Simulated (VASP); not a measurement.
Set up this calculation in VASP 6.6.1, as the native input.

```
Task                   : single point
Functional             : PBEsol
Dispersion             : D3(BJ)
Potentials or basis    : VASP PAW PBE potentials, release 64 (Sn_d, O_h)
Cutoff                 : 1340 eV
k mesh                 : 8 × 6 × 6
Occupations            : gaussian, width 0.02 eV
Spin                   : no spin polarisation
Dipole correction      : no
Further INCAR settings : ALGO = Normal; EDIFF = 1e-06; NBANDS = 28
```

The structure of SnO lies in POSCAR:

```
SnO
1.0
    3.3550050000      0.0000000000      0.0000000000
    0.0000000000      5.6741040000      0.0000000000
    0.0000000000      0.0000000000      4.2219700000
Sn O
2 2
Direct
    0.0000000000      0.2319090000      0.5131440000
    0.5000000000      0.7680910000      0.0131440000
    0.0000000000      0.8912500000      0.7368570000
    0.5000000000      0.1087500000      0.2368570000
```

These files were run (other wordings do the same):

INCAR

```
ALGO = Normal
EDIFF = 1E-6
ENCUT = 1340
GGA = PS
GGA_COMPAT = False
ISIF = 2
ISMEAR = 0
IVDW = 12
LASPH = True
LCHARG = False
LREAL = False
LWAVE = False
NBANDS = 28
NELM = 120
PREC = Accurate
SIGMA = 0.02
```

KPOINTS

```
k-points
0
Gamma
  8 6 6
```

Potentials or basis: VASP PAW PBE potentials, release 64 (Sn_d, O_h).

Run with:

```console
$ cat potpaw_PBE.64/Sn_d/POTCAR potpaw_PBE.64/O_h/POTCAR > POTCAR
$ mpirun -np 1 vasp_std > vasp.out
```

Results of the run:

| Item | Value |
| --- | --- |
| Pressure | -4.4 GPa |
| Largest force | 0.352 eV/Å |
| Band gap on the k mesh | 1.33 eV (least direct gap 1.97 eV) |
| Dispersion energy per atom | -0.187 eV |

Caveat: the cell stands under tension; the PAW data sets were made with another functional, which shifts forces and pressure a little; spin-orbit coupling is left out, which moves the levels of the heavy elements.

Run time: 10 min on 1 thread of Intel(R) Xeon(R) Platinum 8488C (Sapphire Rapids) (shared host), peak memory 0.8 GiB.
